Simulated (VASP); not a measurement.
Here is a VASP 6.6.1 calculation.

The input INCAR:

```
  PREC = Accurate
  ENCUT = 600
  EDIFF = 1E-6
  ISMEAR = 0
  SIGMA = 0.1
  LREAL = False
  LASPH = True
  NELM = 200
  ALGO = Normal
  ISIF = 2
  LWAVE = False
  LCHARG = True
  GGA = PE
  LELF = True
  LVHAR = True
  NBANDS = 40
  GGA_COMPAT = False
  LMAXMIX = 6
```

Contents of KPOINTS:

```
regular mesh
0
Gamma
  12 12 6
```

File POSCAR:

```
HoGeF4
1.0
    3.4376624074      0.0000000000      0.0000000000
    0.0000000000      3.4376624074      0.0000000000
    0.0000000000      0.0000000000      8.6885604085
Ho Ge F
1 1 4
Direct
    0.0000000000      0.0000000000      0.5000000000
    0.0000000000      0.0000000000      0.0000000000
    0.5000000000      0.5000000000      0.8666118948
    0.5000000000      0.5000000000      0.1333881052
    0.0000000000      0.0000000000      0.7284842805
    0.0000000000      0.0000000000      0.2715157195
```

Potentials or basis: VASP PAW PBE potentials, release 64 (Ho, Ge_d, F).

Launch:

```console
$ cat potpaw_PBE.64/Ho/POTCAR potpaw_PBE.64/Ge_d/POTCAR potpaw_PBE.64/F/POTCAR > POTCAR
$ mpirun -np 1 vasp_std > vasp.out
```

**Question.** Predict the largest force.

**Answer.** 0.632 eV/Å.

**Question.** Estimate the band gap on the k mesh.

**Answer.** Zero (an odd number of electrons rules out a gap without spin polarisation).

**Question.** Estimate the pressure.

**Answer.** 0.5 GPa.

Stress tensor (GPa, compression positive):
```
-0.83  0.00  0.00
 0.00 -0.83  0.00
 0.00  0.00  3.01
```

Caveat: spin-orbit coupling is left out, which moves the levels of the heavy elements; an odd number of electrons without spin polarisation forces a metal; a magnetic or distorted state may lie lower; the run has no spin polarisation; semilocal functionals describe open f shells poorly, which spoils levels, moments and volumes. Spin polarisation is off, so any magnetic state and its effect on volume and gap are missing.

Run time: the PBE single point behind this (6 atoms in its input) took 35 min on one MPI rank of Intel Xeon 8259CL. The host was shared with other jobs, which can slow a run.
